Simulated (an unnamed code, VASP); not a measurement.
Two plane-wave programs on BiP2Ir2

File POSCAR:

```
BiP2Ir2
1.0
    0.0000000000      3.8988170000      0.0000000000
    3.8988170000      0.0000000000      0.0000000000
    1.9494090000      1.9494090000     -6.5177710000
Bi Ir P
1 2 2
Direct
    0.0000000000      0.0000000000      0.0000000000
    0.7500000000      0.2500000000      0.5000000000
    0.2500000000      0.7500000000      0.5000000000
    0.3600000000      0.3600000000      0.2800000000
    0.6400000000      0.6400000000      0.7200000000
```

The input INCAR.step1:

```
SYSTEM = BiP2Ir2
PREC = Accurate
ENCUT = 520
ISMEAR = 0
SIGMA = 0.0132
LREAL = .FALSE.
LASPH = .TRUE.
NELM = 100
NBANDS = 30
GGA = PE
ALGO = Normal
EDIFF = 1E-4
LWAVE = .TRUE.
LCHARG = .FALSE.
```

File INCAR.step2:

```
SYSTEM = BiP2Ir2
PREC = Accurate
ENCUT = 520
EDIFF = 1E-6
ISMEAR = 0
SIGMA = 0.0132
LREAL = .FALSE.
LASPH = .TRUE.
NELM = 100
ALGO = Normal
ISIF = 2
LWAVE = .FALSE.
LCHARG = .FALSE.
METAGGA = R2SCAN
LMIXTAU = .TRUE.
NBANDS = 30
ISTART = 1
```

The input KPOINTS:

```
regular mesh
0
G
  7 7 7
  0 0 0
```

Input for the unnamed code:

```yaml
crystal:
  lattice:
    - [0.0, 3.898817, 0.0]
    - [3.898817, 0.0, 0.0]
    - [1.949409, 1.949409, -6.517771]
  atoms:
    - { symbol: Bi, position: [0.0, 0.0, 0.0] }
    - { symbol: Ir, position: [0.75, 0.25, 0.5] }
    - { symbol: Ir, position: [0.25, 0.75, 0.5] }
    - { symbol: P, position: [0.36, 0.36, 0.28] }
    - { symbol: P, position: [0.64, 0.64, 0.72] }
  symmetry: { tolerance: 0.0003 }
kpoints:
  mp_grid: { grid: [7, 7, 7], shift: [0, 0, 0] }
  band_path:
    path:
      - [0.0, 0.0, 0.0]
      - [0.5, 0.5, 0.5]
      - [0.5, 0.5, 0.25]
      - [0.0, 0.5, 0.0]
      - [0.0, 0.0, 0.0]
      - [0.0, 0.0, -0.5]
      - [0.0, 0.4552722, -0.2723639]
      - [0.0, 0.5447278, 0.2723639]
      - [0.0, 0.0, 0.0]
      - [0.5, 0.5, 0.5]
      - [0.4552722, 0.5447278, 0.5]
    npoints: 14
magnetization:
  spin_polarized: false
scf:
  occupations: { method: gaussian, width: 0.0132 }
  lower_state_search: "off"
  max_iter: 200
hamiltonian:
  pseudopotentials: { kind: paw }
  xc: r2scan
basis:
  ecutwfc: 500
  fft_grid_basis: typed
output:
  forces: true
  stress: true
  eigenvalues: true
  bader: true
  populations: true
  elf: true
  write_potential: true
  volumetric_format: npy
  dos:
    e_range: [-12, 8]
    de: 0.05
    projected: { site_lists: { Bi: [Bi], Ir: [Ir], P: [P] } }
  write_density: true
checkpoint:
  read: saved_state
```

Alike in both runs: task single point; functional r2SCAN; k mesh 7 × 7 × 7; occupations gaussian, width 0.0132 eV; no spin polarisation.

|  | VASP | unnamed code |
| --- | --- | --- |
| version | VASP 6.6.1 | unnamed code |
| potentials or method | VASP PAW PBE potentials, release 64 (Bi_d, Ir, P) | PAW plane waves |
| plane-wave cutoff (eV) | 520 | 500 |
| valence electrons in the cell | 43 | 59 |

```csv
,VASP,unnamed code,unnamed code less VASP
pressure (GPa),-6.7,-7.2,-0.50
"traceless stress, the component that is largest in VASP (GPa)",-1.39,-1.20,+0.186
rms of the force components (eV/Å),0.596,0.616,+0.0206
```

VASP's potentials were made for PBE, not for r2SCAN. Atom by atom the forces differ by 0.021 eV/Å (rms over components). VASP's potentials hold 43 valence electrons a cell and the unnamed code's 59, so a difference there can come from the potentials and not from the codes.

Neither program's run includes spin-orbit coupling.

Time and hardware:

- unnamed code: 60 s of wall time on 1 thread of an Intel Xeon 6975P-C (Granite Rapids), started by `dft run input.yaml --threads 1 --pin off --max-ram 2560MiB --backend cpu --events-out ev --progress --plain --runs-dir out`.

Each time is that of a single run on a shared host, so it is rough. A run may also have computed things that aren't shown. The unnamed code was a development build. These times show the scale of the cost.
